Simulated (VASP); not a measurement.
# MoS2 (R3m) in VASP: single point with PBEsol

Aim: the single point of MoS2 with PBEsol.

Everything below comes from runs of VASP 6.6.1. Logs are shortened: lines on timing, memory, paths and dates and some standing lists are left out, and cuts for length are marked.

### 1 The cell of the first run

It takes space group R3m (No. 160, trigonal). The conventional cell has a = 3.160 Å, b = 3.160 Å, c = 18.450 Å, α = 90.00°, β = 90.00°, γ = 120.00°. Mo (site symmetry 3m) has 6 S at 2.39 Å and 6 Mo at 3.16 Å within 3.2 Å. Within 3.2 Å of S (site symmetry 3m) lie 3 Mo at 2.39 Å and 7 S at 3.08 to 3.16 Å. Within 3.2 Å of S (site symmetry 3m) lie 3 Mo at 2.39 Å and 7 S at 3.08 to 3.16 Å.

### 2 Single point, PBEsol

INCAR

```
SYSTEM = MoS2
PREC = Accurate ; ENCUT = 500
EDIFF = 1E-6 ; ISMEAR = 0
SIGMA = 0.01 ; LREAL = .FALSE.
LASPH = .TRUE. ; NELM = 120
ALGO = Normal ; ISIF = 2
LWAVE = .FALSE. ; LCHARG = .FALSE.
GGA = PS ; NBANDS = 20
GGA_COMPAT = .FALSE.
```

KPOINTS

```
regular mesh
0
G
  8 8 8
  0 0 0
```

POSCAR

```
MoS2
1.0
    1.5800000000      0.9122134253      6.1500000000
   -1.5800000000      0.9122134253      6.1500000000
    0.0000000000     -1.8244268506      6.1500000000
Mo S
1 2
Direct
    0.0000000000      0.0000000000      0.0000000000
    0.2500000000      0.2500000000      0.2500000000
    0.4170000000      0.4170000000      0.4170000000
```

Potentials or basis: VASP PAW PBE potentials, release 64 (Mo_sv, S).

Command:

```
$ cat potpaw_PBE.64/Mo_sv/POTCAR potpaw_PBE.64/S/POTCAR > POTCAR
$ mpirun -np 1 vasp_std > vasp.out
```

OUTCAR:

```text
SYSTEM = MoS2
   PREC = Accurate
   ENCUT = 500
   EDIFF = 1E-6
   ISMEAR = 0
   LREAL = .FALSE.
   LASPH = .TRUE.
   NELM = 120
   ISIF = 2
   GGA = PS

 ion  position               nearest neighbor table
   1  0.000  0.000  0.000-   2 2.39   2 2.39   2 2.39   3 2.39   3 2.39   3 2.39
   2  0.250  0.250  0.250-   1 2.39   1 2.39   1 2.39
   3  0.417  0.417  0.417-   1 2.39   1 2.39   1 2.39

  LATTYP: Found a trigonal (rhomboedric) cell.
 ALAT       =     6.4149071181
 COS(alpha) =     0.8786713335

  Lattice vectors:

 A1 = (   1.5800000000,   0.9122134253,   6.1500000000)
 A2 = (  -1.5800000000,   0.9122134253,   6.1500000000)
 A3 = (   0.0000000000,  -1.8244268506,   6.1500000000)

Analysis of symmetry for initial positions (statically):
=====================================================================
 Subroutine PRICEL returns:
 Original cell was already a primitive cell.

 Routine SETGRP: Setting up the symmetry group for a
 trigonal (rhombohedral) supercell.

 Subroutine GETGRP returns: Found  6 space group operations
 (whereof  6 operations were pure point group operations)
 out of a pool of 12 trial point group operations.

The static configuration has the point symmetry C_3v.

Analysis of symmetry for dynamics (positions and initial velocities):
=====================================================================
 Subroutine PRICEL returns:
 Original cell was already a primitive cell.

 Routine SETGRP: Setting up the symmetry group for a
 trigonal (rhombohedral) supercell.

 Subroutine GETGRP returns: Found  6 space group operations
 (whereof  6 operations were pure point group operations)
 out of a pool of 12 trial point group operations.

The dynamic configuration has the point symmetry C_3v.

 Subroutine INISYM returns: Found  6 space group operations
 (whereof  6 operations are pure point group operations),
 and found     1 'primitive' translations

----------------------------------------------------------------------------------------

                                     Primitive cell

  volume of cell :      53.1839

  direct lattice vectors                    reciprocal lattice vectors
     1.580000000  0.912213425  6.150000000     0.316455696  0.182705781  0.054200542
    -1.580000000  0.912213425  6.150000000    -0.316455696  0.182705781  0.054200542
     0.000000000 -1.824426851  6.150000000     0.000000000 -0.365411563  0.054200542

  length of vectors
[... 76 lines left out ...]
   ISTART =      0    job   : 0-new  1-cont  2-samecut
   ICHARG =      2    charge: 1-file 2-atom 10-const
   ISPIN  =      1    spin polarized calculation?
   LNONCOLLINEAR =      F non collinear calculations
   LSORBIT =      F    spin-orbit coupling
   LASPH  =      T    aspherical Exc in radial PAW
   ENCUT  =  500.0 eV  36.75 Ry    6.06 a.u.  11.70 11.70 11.70*2*pi/ulx,y,z
   NELM   =    120;   NELMIN=  2; NELMDL= -5     # of ELM steps
   EDIFF  = 0.1E-05   stopping-criterion for ELM
   LREAL  =      F    real-space projection
   EDIFFG = 0.1E-04   stopping-criterion for IOM
   NSW    =      0    number of steps for IOM
   IBRION =     -1    ionic relax: 0-MD 1-quasi-New 2-CG
   NFREE  =      0    steps in history (QN), initial steepest desc. (CG)
   ISIF   =      2    stress and relaxation
   ISYM   =      2    0-nonsym 1-usesym 2-fastsym
   POTIM  = 0.5000    time-step for ionic-motion
   TEBEG  =    0.0;   TEEND  =   0.0 temperature during run
   PSTRESS=    0.0 pullay stress
   NELECT =      26.0000    total number of electrons
   NUPDOWN=      -1.0000    fix difference up-down
   EMIN   =  10.00;   EMAX   =-10.00  energy-range for DOS
   EFERMI =   0.00;   METHOD = LEGACY
   ISMEAR =     0;   SIGMA  =   0.01  broadening in eV -4-tet -1-fermi 0-gaus
   EFERMI_NEDOS =   21; number of points for ismear=-14 and -15
   IALGO  =     38    algorithm
   IMIX   =      4    mixing-type and parameters
     AMIX     =   0.40;   BMIX     =  1.00
     AMIX_MAG =   1.60;   BMIX_MAG =  1.00
  volume/ion in A,a.u.               =      17.73       119.63
  Fermi-wavevector in a.u.,A,eV,Ry     =   1.289652  2.437089 22.629252  1.663203
  Thomas-Fermi vector in A             =   2.421532
   LORBIT       =      0    0 simple, 1 ext, 2 COOP (PROOUT), +10 PAW based schemes
   GGA     = PS    functional components
   LHFCALC =     F    Hartree Fock is set to
   AEXX    =    0.0000 exact exchange contribution
   IVDW    =     0    specifies the selected vdW correction
   LEPSILON=     F    determine dielectric tensor
   LRPA    =     F    only Hartree local field effects (RPA)
 non-spin polarized calculation
 Gauss-broadening in eV      SIGMA  =   0.01
  energy-cutoff  :      500.00
  volume of cell :       53.18
 maximum number of plane-waves:      1363
   NGX = 23   NGY = 23   NGZ = 23

 number of electron      25.9999998 magnetization

 Free energy of the ion-electron system (eV)
  ---------------------------------------------------
  ext. energy  EPLUGINS =         0.00000000
  ---------------------------------------------------
  free energy    TOTEN  =       -23.44377958 eV

  energy without entropy =      -23.44377958  energy(sigma->0) =      -23.44377958

 E-fermi :   7.7465     XC(G=0): -11.0041

 val. band max:        7.5817599503   @ k =   0.5000   0.5000   0.5000
 cond. band min:       8.5820062319   @ k =  -0.2500   0.1250  -0.0000
 fundamental gap:      1.0002462816
 Fermi energy:         7.7464918400

 k-point     1 :       0.0000    0.0000    0.0000
  band No.  band energies     occupation
      1     -53.8942      2.00000
      2     -28.0983      2.00000
      3     -27.8602      2.00000
      4     -27.8602      2.00000
      5      -7.5419      2.00000
      6      -5.7963      2.00000
[... 541 lines left out ...]
     19      15.9964      0.00000
     20      16.1789      0.00000

 [... further k-points ...]
[... 5 lines left out ...]
  --------------------------------------------------------------------------------------
  -------------------------------------------------------------------------------------
  Total       -0.2156463     -0.2156463      0.7631755      0.0000000      0.0000000     -0.0000000
  in kB       -6.4963996     -6.4963996     22.9908531      0.0000000      0.0000000     -0.0000000
  external PRESSURE =       3.3326846 kB  Pullay stress =       0.0000000 kB

 VOLUME and BASIS-vectors are now :
 -----------------------------------------------------------------------------
  energy-cutoff  :      500.00
  volume of cell :       53.18
      direct lattice vectors                 reciprocal lattice vectors
     1.580000000  0.912213425  6.150000000     0.316455696  0.182705781  0.054200542
    -1.580000000  0.912213425  6.150000000    -0.316455696  0.182705781  0.054200542
     0.000000000 -1.824426851  6.150000000     0.000000000 -0.365411563  0.054200542

 POSITION                                       TOTAL-FORCE (eV/Angst)
 -----------------------------------------------------------------------------------
      0.00000      0.00000      0.00000         0.000000      0.000000      0.086230
      0.00000      0.00000      4.61250         0.000000      0.000000     -0.260505
      0.00000      0.00000      7.69365         0.000000     -0.000000      0.174275
 -----------------------------------------------------------------------------------
    total drift:                                0.000000     -0.000000      0.000069

  FREE ENERGIE OF THE ION-ELECTRON SYSTEM (eV)
  ---------------------------------------------------
  free  energy   TOTEN  =       -23.4437795825 eV

  energy  without entropy=      -23.4437795825  energy(sigma->0) =      -23.44377958
```

OSZICAR:

```text
N       E                     dE             d eps       ncg     rms          rms(c)
DAV:   1     0.174136121002E+03    0.17414E+03   -0.13169E+04  2632   0.119E+03
DAV:   2    -0.178824926661E+02   -0.19202E+03   -0.18673E+03  3192   0.309E+02
DAV:   3    -0.248183200110E+02   -0.69358E+01   -0.68678E+01  3220   0.549E+01
DAV:   4    -0.248958272542E+02   -0.77507E-01   -0.77470E-01  3184   0.617E+00
DAV:   5    -0.248970133502E+02   -0.11861E-02   -0.11860E-02  3204   0.748E-01    0.261E+01
DAV:   6    -0.237941580945E+02    0.11029E+01   -0.95019E+00  2740   0.191E+01    0.885E+00
DAV:   7    -0.235543976405E+02    0.23976E+00   -0.34246E+00  2664   0.108E+01    0.606E+00
DAV:   8    -0.234448151856E+02    0.10958E+00   -0.52394E-01  2952   0.447E+00    0.171E+00
DAV:   9    -0.234448732386E+02   -0.58053E-04   -0.20537E-02  3056   0.880E-01    0.614E-01
DAV:  10    -0.234437767526E+02    0.10965E-02   -0.74127E-03  2912   0.590E-01    0.116E-01
DAV:  11    -0.234437881325E+02   -0.11380E-04   -0.50209E-04  3032   0.155E-01    0.668E-02
DAV:  12    -0.234437709955E+02    0.17137E-04   -0.51703E-05  2952   0.416E-02    0.185E-02
DAV:  13    -0.234437796332E+02   -0.86377E-05   -0.13225E-05  2796   0.201E-02    0.683E-03
DAV:  14    -0.234437795825E+02    0.50701E-07   -0.77405E-07  2032   0.558E-03
   1 F= -.23443780E+02 E0= -.23443780E+02  d E =-.154674-122
```

Wall time 2.7 min (1 thread of Intel Xeon (Emerald Rapids), shared host); peak memory 0.33 GiB.

Results:

```
Free energy            : -23.4438 eV
Pressure               : 0.3 GPa
Largest force          : 0.261 eV/Å
Band gap on the k mesh : 1.00 eV (least direct gap 2.03 eV)
```

Forces in eV/Å, atoms in the order of the input:
```
Mo   0.000  0.000  0.086
S    0.000  0.000 -0.261
S    0.000  0.000  0.174
```

Levels at points of the mesh, in eV from the valence-band top:
```tsv
k point	band 9	band 10	band 11	band 12	band 13	band 14	band 15	band 16	band 17	band 18
(0.00, 0.00, 0.00)	-3.49	-2.34	-2.34	-1.27	-1.20	2.02	2.02	2.46	2.46	5.40
(0.50, 0.00, 0.00)	-5.10	-4.08	-2.37	-1.66	-1.52	1.58	2.00	3.45	3.50	5.18
(0.50, 0.50, 0.00)	-4.81	-4.01	-2.94	-1.85	-1.35	1.53	2.13	2.98	3.93	5.93
(0.50, 0.50, 0.50)	-3.50	-3.50	-2.32	-2.32	0.00	2.12	2.12	2.33	2.33	5.50
```

Caveat: the PAW data sets were made with another functional, which shifts forces and pressure a little.
